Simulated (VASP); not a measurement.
A run of VASP 6.6.1:

Contents of INCAR:

```
ALGO = Normal
EDIFF = 1E-7
EDIFFG = -0.01
ENCUT = 500
GGA = PE
GGA_COMPAT = False
IBRION = 2
ISIF = 3
ISMEAR = 0
LASPH = True
LCHARG = False
LREAL = False
LWAVE = False
NELM = 120
NELMIN = 4
NSW = 100
PREC = Accurate
SIGMA = 0.1
```

KPOINTS

```
k-points
0
Gamma
  14 14 14
```

The input POSCAR:

```
Cs2Ga
1.0
   -2.3229666955      2.3229666955      8.5969735176
    2.3229666955     -2.3229666955      8.5969735176
    2.3229666955      2.3229666955     -8.5969735176
Cs Ga
2 1
Direct
    0.3737012250      0.3737012250      0.0000000000
    0.6262987750      0.6262987750      0.0000000000
    0.0000000000      0.0000000000      0.0000000000
```

Potentials or basis: VASP PAW PBE potentials, release 64 (Cs_sv, Ga_d).

Command:

```console
$ cat potpaw_PBE.64/Cs_sv/POTCAR potpaw_PBE.64/Ga_d/POTCAR > POTCAR
$ mpirun -np 1 vasp_std > vasp.out
```

Hardware: 1 thread of AMD EPYC 9R45 96-Core Processor (Zen 5) (shared host).

Question: How long does it take, and how much memory?

Answer: Wall time 3 h on 1 thread of AMD EPYC 9R45 96-Core Processor (Zen 5), with other jobs on the host, peak memory 1.3 GiB. Counts: scf iterations 106, k points 244, ion steps 12.
